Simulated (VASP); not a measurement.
# MgGeSb2 (R3m) in VASP: a series of runs

The runs below take MgGeSb2 through single point, with PBE.

Everything below comes from runs of VASP 6.6.1. Logs are shortened: lines on timing, memory, paths and dates and some standing lists are left out, and cuts for length are marked.

## Step 1: The cell of the first run

Symmetry: R3m, No. 160, trigonal system. The conventional cell has a = 4.563 Å, b = 4.563 Å, c = 22.558 Å, α = 90.00°, β = 90.00°, γ = 120.00°. Mg (site symmetry 3m) has 4 Sb at 2.77 to 2.94 Å within 3.6 Å. Within 3.5 Å of Ge (site symmetry 3m) lie 4 Sb at 2.65 to 2.84 Å. Within 3.5 Å of Sb (site symmetry 3m) lie 1 Ge at 2.65 Å and 3 Mg at 2.77 Å. Within 3.7 Å of Sb (site symmetry 3m) lie 3 Ge at 2.84 Å and 1 Mg at 2.94 Å.

## Step 2: Single point, PBE (33.90 Å³/atom)

Input file INCAR:

```
SYSTEM = MgGeSb2
ALGO = Normal
EDIFF = 1E-6
ENCUT = 600
GGA = PE
GGA_COMPAT = .False.
ISIF = 2
ISMEAR = -1
LASPH = .True.
LCHARG = .True.
LELF = .True.
LREAL = .False.
LVHAR = .True.
LWAVE = .False.
NBANDS = 21
NELM = 120
PREC = Accurate
SIGMA = 0.02
```

Input file KPOINTS:

```
k-points
0
Gamma
  6 6 6
  0 0 0
```

Input file POSCAR:

```
MgGeSb2
1.0
    2.2816147300      1.3172908786      7.5193444622
   -2.2816147300      1.3172908786      7.5193444622
    0.0000000000     -2.6345817571      7.5193444622
Mg Ge Sb
1 1 2
Direct
    1.0052006869      0.0052006869      0.0052006869
    0.4939006167      0.4939006167      0.4939006167
    0.3762122640      0.3762122640      0.3762122640
    0.8746864324      0.8746864324      0.8746864324
```

Potentials or basis: VASP PAW PBE potentials, release 64 (Mg, Ge_d, Sb).

Launch:

```
$ cat potpaw_PBE.64/Mg/POTCAR potpaw_PBE.64/Ge_d/POTCAR potpaw_PBE.64/Sb/POTCAR > POTCAR
$ mpirun -np 1 vasp_std > vasp.out
```

OUTCAR:

```text
SYSTEM = MgGeSb2
   EDIFF = 1E-6
   ENCUT = 600
   GGA = PE
   ISIF = 2
   ISMEAR = -1
   LASPH = .True.
   LREAL = .False.
   NELM = 120
   PREC = Accurate

 ion  position               nearest neighbor table
   1  0.005  0.005  0.005-   3 2.77   3 2.77   3 2.77   4 2.94
   2  0.494  0.494  0.494-   3 2.65   4 2.84   4 2.84   4 2.84
   3  0.376  0.376  0.376-   2 2.65   1 2.77   1 2.77   1 2.77
   4  0.875  0.875  0.875-   2 2.84   2 2.84   2 2.84   1 2.94

  LATTYP: Found a trigonal (rhomboedric) cell.
 ALAT       =     7.9675317493
 COS(alpha) =     0.8359912517

  Lattice vectors:

 A1 = (   2.2816147300,   1.3172908786,   7.5193444622)
 A2 = (  -2.2816147300,   1.3172908786,   7.5193444622)
 A3 = (   0.0000000000,  -2.6345817571,   7.5193444622)

Analysis of symmetry for initial positions (statically):
=====================================================================
 Subroutine PRICEL returns:
 Original cell was already a primitive cell.

 Routine SETGRP: Setting up the symmetry group for a
 trigonal (rhombohedral) supercell.

 Subroutine GETGRP returns: Found  6 space group operations
 (whereof  6 operations were pure point group operations)
 out of a pool of 12 trial point group operations.

The static configuration has the point symmetry C_3v.

Analysis of symmetry for dynamics (positions and initial velocities):
=====================================================================
 Subroutine PRICEL returns:
 Original cell was already a primitive cell.

 Routine SETGRP: Setting up the symmetry group for a
 trigonal (rhombohedral) supercell.

 Subroutine GETGRP returns: Found  6 space group operations
 (whereof  6 operations were pure point group operations)
 out of a pool of 12 trial point group operations.

The dynamic configuration has the point symmetry C_3v.

 Subroutine INISYM returns: Found  6 space group operations
 (whereof  6 operations are pure point group operations),
 and found     1 'primitive' translations

----------------------------------------------------------------------------------------

                                     Primitive cell

  volume of cell :     135.5986

  direct lattice vectors                    reciprocal lattice vectors
     2.281614730  1.317290879  7.519344462     0.219143045  0.126522296  0.044330106
    -2.281614730  1.317290879  7.519344462    -0.219143045  0.126522296  0.044330106
     0.000000000 -2.634581757  7.519344462     0.000000000 -0.253044592  0.044330106

  length of vectors
     7.967531749  7.967531749  7.967531749     0.256898276  0.256898276  0.256898276

  position of ions in fractional coordinates (direct lattice)
     0.005200687  0.005200687  0.005200687
     0.493900617  0.493900617  0.493900617
     0.376212264  0.376212264  0.376212264
     0.874686432  0.874686432  0.874686432

  ion indices of the primitive-cell ions
   primitive index   ion index
                 1           1
                 2           2
                 3           3
                 4           4

----------------------------------------------------------------------------------------

 KPOINTS: k-points

Automatic generation of k-mesh.
 Grid dimensions read from file:
 generate k-points for:    6    6    6

 Generating k-lattice:

  Cartesian coordinates                     Fractional coordinates (reciprocal lattice)
     0.036523841  0.021087049  0.007388351     0.166666667  0.000000000 -0.000000000
    -0.036523841  0.021087049  0.007388351     0.000000000  0.166666667 -0.000000000
     0.000000000 -0.042174099  0.007388351    -0.000000000 -0.000000000  0.166666667

  Length of vectors
     0.042816379  0.042816379  0.042816379

  Shift w.r.t. Gamma in fractional coordinates (k-lattice)
     0.000000000  0.000000000  0.000000000

 Subroutine IBZKPT returns following result:
 ===========================================

 Found     32 irreducible k-points:

 Following reciprocal coordinates:
            Coordinates               Weight
  0.000000  0.000000  0.000000      1.000000
  0.166667  0.000000  0.000000      6.000000
  0.333333 -0.000000  0.000000      6.000000
  0.500000  0.000000  0.000000      3.000000
  0.166667  0.166667 -0.000000      6.000000
  0.333333  0.166667  0.000000     12.000000
[... 16 lines left out ...]
  0.500000  0.500000  0.166667      6.000000
 -0.333333  0.500000  0.166667     12.000000
 [... further k-points ...]
   k-points           NKPTS =     32   k-points in BZ     NKDIM =     32   number of bands    NBANDS=     21
   number of dos      NEDOS =    301   number of ions     NIONS =      4
   total plane-waves  NPLWV = 262144
   dimension x,y,z NGX =    64 NGY =   64 NGZ =   64
   dimension x,y,z NGXF=   128 NGYF=  128 NGZF=  128
   ions per type =               1   1   2
   NGX,Y,Z   is equivalent  to a cutoff of  13.35, 13.35, 13.35 a.u.
   NGXF,Y,Z  is equivalent  to a cutoff of  26.71, 26.71, 26.71 a.u.
 SYSTEM =  MgGeSb2
   PREC   = accura    normal or accurate (medium, high low for compatibility)
   ISTART =      0    job   : 0-new  1-cont  2-samecut
   ICHARG =      2    charge: 1-file 2-atom 10-const
   ISPIN  =      1    spin polarized calculation?
   LNONCOLLINEAR =      F non collinear calculations
   LSORBIT =      F    spin-orbit coupling
   LASPH  =      T    aspherical Exc in radial PAW
   ENCUT  =  600.0 eV  44.10 Ry    6.64 a.u.  15.91 15.91 15.91*2*pi/ulx,y,z
   NELM   =    120;   NELMIN=  2; NELMDL= -5     # of ELM steps
   EDIFF  = 0.1E-05   stopping-criterion for ELM
   LREAL  =      F    real-space projection
   EDIFFG = 0.1E-04   stopping-criterion for IOM
   NSW    =      0    number of steps for IOM
[... 5 lines left out ...]
   TEBEG  =    0.0;   TEEND  =   0.0 temperature during run
   PSTRESS=    0.0 pullay stress
   NELECT =      26.0000    total number of electrons
   NUPDOWN=      -1.0000    fix difference up-down
   EMIN   =  10.00;   EMAX   =-10.00  energy-range for DOS
   EFERMI =   0.00;   METHOD = LEGACY
   ISMEAR =    -1;   SIGMA  =   0.02  broadening in eV -4-tet -1-fermi 0-gaus
   EFERMI_NEDOS =   21; number of points for ismear=-14 and -15
   IALGO  =     38    algorithm
   IMIX   =      4    mixing-type and parameters
     AMIX     =   0.40;   BMIX     =  1.00
     AMIX_MAG =   1.60;   BMIX_MAG =  1.00
  volume/ion in A,a.u.               =      33.90       228.77
  Fermi-wavevector in a.u.,A,eV,Ry     =   0.944019  1.783938 12.125137  0.891172
  Thomas-Fermi vector in A             =   2.071783
   LORBIT       =      0    0 simple, 1 ext, 2 COOP (PROOUT), +10 PAW based schemes
   GGA     = PE    functional components
   LHFCALC =     F    Hartree Fock is set to
   AEXX    =    0.0000 exact exchange contribution
   IVDW    =     0    specifies the selected vdW correction
   LEPSILON=     F    determine dielectric tensor
   LRPA    =     F    only Hartree local field effects (RPA)
 non-spin polarized calculation
  energy-cutoff  :      600.00
  volume of cell :      135.60
 maximum number of plane-waves:      4546
   NGX = 31   NGY = 31   NGZ = 31

 number of electron      26.0000002 magnetization

 Free energy of the ion-electron system (eV)
  ---------------------------------------------------
  ext. energy  EPLUGINS =         0.00000000
  ---------------------------------------------------
  free energy    TOTEN  =       -14.26106589 eV

  energy without entropy =      -14.25816122  energy(sigma->0) =      -14.25961356

 E-fermi :   3.2142     XC(G=0):  -8.1733

 val. band max:        3.1804990815   @ k =   0.5000   0.5000   0.3333
 cond. band min:       3.2167509832   @ k =  -0.3333  -0.3333   0.1667
 fundamental gap:      0.0362519017
 Fermi energy:         3.2141691152

 k-point     1 :       0.0000    0.0000    0.0000
  band No.  band energies     occupation
      1     -21.6696      2.00000
      2     -21.6696      2.00000
      3     -21.6431      2.00000
      4     -21.6393      2.00000
      5     -21.6393      2.00000
      6      -7.7952      2.00000
[... 13 lines left out ...]
     20       8.0282      0.00000
     21       8.9011      0.00000

 k-point     2 :       0.1667    0.0000    0.0000
  band No.  band energies     occupation
      1     -21.6698      2.00000
      2     -21.6693      2.00000
      3     -21.6428      2.00000
      4     -21.6395      2.00000
      5     -21.6394      2.00000
      6      -7.5902      2.00000
[... 13 lines left out ...]
     20       8.6355      0.00000
     21       9.6006      0.00000

 k-point     3 :       0.3333   -0.0000    0.0000
  band No.  band energies     occupation
      1     -21.6701      2.00000
      2     -21.6686      2.00000
      3     -21.6423      2.00000
      4     -21.6399      2.00000
      5     -21.6395      2.00000
      6      -7.0264      2.00000
[... 13 lines left out ...]
     20       8.8655      0.00000
     21       9.4312      0.00000

 k-point     4 :       0.5000    0.0000    0.0000
  band No.  band energies     occupation
      1     -21.6703      2.00000
      2     -21.6682      2.00000
      3     -21.6421      2.00000
      4     -21.6401      2.00000
      5     -21.6396      2.00000
      6      -6.5083      2.00000
[... 13 lines left out ...]
     20       8.5806      0.00000
     21       9.5877      0.00000

 k-point     5 :       0.1667    0.1667   -0.0000
  band No.  band energies     occupation
      1     -21.6698      2.00000
      2     -21.6693      2.00000
      3     -21.6428      2.00000
      4     -21.6395      2.00000
      5     -21.6394      2.00000
      6      -7.5844      2.00000
[... 13 lines left out ...]
     20       8.6642      0.00000
     21       9.1098      0.00000
[... 382 lines left out ...]
     20       8.6898      0.00000
     21       9.8401      0.00000

 k-point    22 :      -0.1667    0.3333    0.1667
  band No.  band energies     occupation
      1     -21.6701      2.00000
      2     -21.6684      2.00000
      3     -21.6421      2.00000
      4     -21.6400      2.00000
      5     -21.6396      2.00000
      6      -6.5777      2.00000
[... 13 lines left out ...]
     20       8.9813      0.00000
     21       9.8877      0.00000

 k-point    23 :       0.5000    0.5000    0.1667
  band No.  band energies     occupation
      1     -21.6701      2.00000
      2     -21.6686      2.00000
      3     -21.6424      2.00000
      4     -21.6399      2.00000
      5     -21.6395      2.00000
      6      -6.9808      2.00000
[... 13 lines left out ...]
     20       9.8334      0.00000
     21       9.8577      0.00000

 k-point    24 :      -0.3333    0.5000    0.1667
  band No.  band energies     occupation
      1     -21.6701      2.00000
      2     -21.6684      2.00000
      3     -21.6421      2.00000
      4     -21.6400      2.00000
      5     -21.6396      2.00000
      6      -6.5325      2.00000
[... 13 lines left out ...]
     20       9.3674      0.00000
     21      10.1220      0.00000

 [... further k-points ...]

------------------------ aborting loop because EDIFF is reached ----------------------------------------

  FORCE on cell =-STRESS in cart. coord.  units (eV):
  Direction    XX          YY          ZZ          XY          YZ          ZX
  --------------------------------------------------------------------------------------
  -------------------------------------------------------------------------------------
  Total       -0.8134189     -0.8134189     -0.8745304      0.0000000     -0.0000000      0.0000000
  in kB       -9.6110227     -9.6110227    -10.3330918      0.0000000     -0.0000000      0.0000000
  external PRESSURE =      -9.8517124 kB  Pullay stress =       0.0000000 kB

 VOLUME and BASIS-vectors are now :
 -----------------------------------------------------------------------------
  energy-cutoff  :      600.00
  volume of cell :      135.60
      direct lattice vectors                 reciprocal lattice vectors
     2.281614730  1.317290879  7.519344462     0.219143045  0.126522296  0.044330106
    -2.281614730  1.317290879  7.519344462    -0.219143045  0.126522296  0.044330106
     0.000000000 -2.634581757  7.519344462     0.000000000 -0.253044592  0.044330106

 POSITION                                       TOTAL-FORCE (eV/Angst)
 -----------------------------------------------------------------------------------
      0.00000      0.00000      0.11732         0.000000      0.000000      0.023901
      0.00000      0.00000     11.14143         0.000000     -0.000000     -0.014598
      0.00000      0.00000      8.48661         0.000000      0.000000      0.034370
      0.00000      0.00000     19.73121         0.000000     -0.000000     -0.043672
 -----------------------------------------------------------------------------------
    total drift:                                0.000000      0.000000     -0.000647

  FREE ENERGIE OF THE ION-ELECTRON SYSTEM (eV)
  ---------------------------------------------------
  free  energy   TOTEN  =       -14.2610658889 eV

  energy  without entropy=      -14.2581612234  energy(sigma->0) =      -14.25961356
```

Wall time 7.4 min (1 thread of Intel Xeon 8259CL, shared host); peak memory 0.64 GiB.

What came out:

- Free energy: -14.2611 eV
- Pressure: -1.0 GPa
- Largest force: 0.044 eV/Å
- Band gap on the k mesh: zero (bands 13 and 14 overlap by 0.57 eV)

Forces on the atoms (eV/Å):
```
Mg   0.000  0.000  0.024
Ge   0.000  0.000 -0.015
Sb   0.000  0.000  0.034
Sb   0.000  0.000 -0.044
```

Levels at points of the mesh, in eV from the Fermi level:
```
           k point  band 9  band 10  band 11  band 12  band 13  band 14  band 15  band 16  band 17  band 18
(0.00, 0.00, 0.00)   -1.60    -1.46    -1.46    -0.41     0.24     0.24     2.01     2.01     2.28     3.11
(0.50, 0.00, 0.00)   -3.08    -3.08    -2.43    -2.32    -0.71     0.57     2.81     3.15     3.86     4.00
(0.50, 0.50, 0.00)   -3.77    -2.51    -2.31    -1.07    -0.43    -0.33     1.26     2.61     3.15     3.80
(0.50, 0.50, 0.50)   -2.59    -1.42    -1.42    -0.64     0.04     0.04     2.31     2.31     2.80     4.12
```

Caveat: spin-orbit coupling is left out, which moves the levels of the heavy elements.

## Step 3: Single point, PBE (34.89 Å³/atom)

This run uses another cell than the first one, of 34.89 Å³/atom.

Input file INCAR:

```
SYSTEM = MgGeSb2
PREC = Accurate
ENCUT = 600
EDIFF = 1E-6
ISMEAR = -1
SIGMA = 0.02
LREAL = .FALSE.
LASPH = .TRUE.
NELM = 120
ALGO = Normal
ISIF = 2
LWAVE = .FALSE.
LCHARG = .FALSE.
GGA = PE
NBANDS = 21
GGA_COMPAT = .FALSE.
```

Input file KPOINTS:

```
Automatic mesh
0
G
  6 6 6
  0 0 0
```

Input file POSCAR:

```
MgGeSb2
1.0
    2.3035546791      1.3299579141      7.5916502869
   -2.3035546791      1.3299579141      7.5916502869
    0.0000000000     -2.6599158281      7.5916502869
Mg Ge Sb
1 1 2
Direct
    1.0052006869      0.0052006869      0.0052006869
    0.4939006167      0.4939006167      0.4939006167
    0.3762122640      0.3762122640      0.3762122640
    0.8746864324      0.8746864324      0.8746864324
```

Potentials or basis: VASP PAW PBE potentials, release 64 (Mg, Ge_d, Sb).

Launch:

```
$ cat potpaw_PBE.64/Mg/POTCAR potpaw_PBE.64/Ge_d/POTCAR potpaw_PBE.64/Sb/POTCAR > POTCAR
$ mpirun -np 1 vasp_std > vasp.out
```

Run time: 7.5 min. Hardware: 1 thread of Intel Xeon 8259CL, shared host; peak memory 0.62 GiB.

Results (log left out):

- Free energy: -14.2257 eV
- Pressure: -1.9 GPa
- Largest force: 0.090 eV/Å
- Band gap on the k mesh: zero (bands 13 and 14 overlap by 0.56 eV)

Forces on the atoms (eV/Å):
```
Mg   0.000  0.000  0.060
Ge   0.000  0.000 -0.044
Sb   0.000  0.000  0.074
Sb   0.000  0.000 -0.090
```

Stress tensor (GPa, compression positive):
```
-1.84  0.00  0.00
 0.00 -1.84  0.00
 0.00  0.00 -1.96
```

Levels at points of the mesh, in eV from the Fermi level:
```csv
k point,band 11,band 12,band 13,band 14,band 15,band 16
"(0.00, 0.00, 0.00)",-1.41,-0.40,0.24,0.24,2.00,2.00
"(0.50, 0.00, 0.00)",-2.34,-2.24,-0.68,0.57,2.76,3.13
"(0.50, 0.50, 0.00)",-2.24,-1.03,-0.41,-0.32,1.30,2.58
"(0.50, 0.50, 0.50)",-1.36,-0.64,0.04,0.04,2.29,2.29
```

Caveat: spin-orbit coupling is left out, which moves the levels of the heavy elements.

The gap in the log of VASP goes by the Fermi energy; the results here count the filled bands.